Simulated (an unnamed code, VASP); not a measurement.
**Two plane-wave programs on CeV**

INCAR

```
PREC = Accurate
ENCUT = 500
EDIFF = 1E-6
ISMEAR = -1
SIGMA = 0.1
LREAL = F
LASPH = T
NELM = 200
ALGO = Normal
ISIF = 2
LWAVE = F
LCHARG = F
GGA = PS
NBANDS = 20
GGA_COMPAT = F
LMAXMIX = 6
```

Contents of KPOINTS:

```
regular mesh
0
Gamma
  7 7 6
```

The input POSCAR:

```
CeV
1.0
    3.4655770000      0.0000000000      0.0000000000
    0.0000000000      3.4655770000      0.0000000000
    0.0000000000      0.0000000000      3.6798210000
V Ce
1 1
Direct
    0.5000000000      0.5000000000      0.5000000000
    0.0000000000      0.0000000000      0.0000000000
```

Input for the unnamed code:

```yaml
crystal:
  lattice:
    - [3.465577, 0.0, 0.0]
    - [0.0, 3.465577, 0.0]
    - [0.0, 0.0, 3.679821]
  atoms:
    - { symbol: V, position: [0.5, 0.5, 0.5] }
    - { symbol: Ce, position: [0.0, 0.0, 0.0] }
kpoints:
  mp_grid: { grid: [7, 7, 6], shift: [0, 0, 0] }
  band_path:
    path:
      - [0.0, 0.0, 0.0]
      - [0.0, 0.5, 0.0]
      - [0.5, 0.5, 0.0]
      - [0.0, 0.0, 0.0]
      - [0.0, 0.0, 0.5]
      - [0.0, 0.5, 0.5]
      - [0.5, 0.5, 0.5]
      - [0.0, 0.0, 0.5]
      - [0.0, 0.5, 0.0]
      - [0.0, 0.5, 0.5]
      - [0.5, 0.5, 0.0]
    npoints: 6
magnetization:
  spin_polarized: false
scf:
  occupations: { method: fermi_dirac }
  lower_state_search: "off"
  max_iter: 200
hamiltonian:
  pseudopotentials: { kind: paw }
  xc: pbesol
basis:
  ecutwfc: 420
  fft_grid_basis: typed
output:
  forces: true
  stress: true
  eigenvalues: true
  bader: true
  populations: true
  elf: true
  write_potential: true
  volumetric_format: npy
  dos:
    e_range: [-12, 8]
    de: 0.05
    projected: { site_lists: { Ce: [Ce], V: [V] } }
checkpoint:
  read: saved_state
```

Alike in both runs: task single point; functional PBEsol; k mesh 7 × 7 × 6; no spin polarisation.

|  | VASP | unnamed code |
| --- | --- | --- |
| version | VASP 6.6.1 | unnamed code |
| potentials or method | VASP PAW PBE potentials, release 64 (V_sv, Ce), cutoff 500 eV | PAW plane waves |
| occupations | fermi-dirac, width 0.1 eV | fermi-dirac |
| valence electrons in the cell | 25 | 25 |

|  | VASP | unnamed code | unnamed code less VASP |
| --- | --- | --- | --- |
| pressure (GPa) | -8.3 | -8.1 | +0.17 |
| traceless stress, the component that is largest in VASP (GPa) | -1.08 | -1.08 | +0.005 |

VASP's potentials were made for PBE, not for PBEsol.

Neither program's run includes spin-orbit coupling.
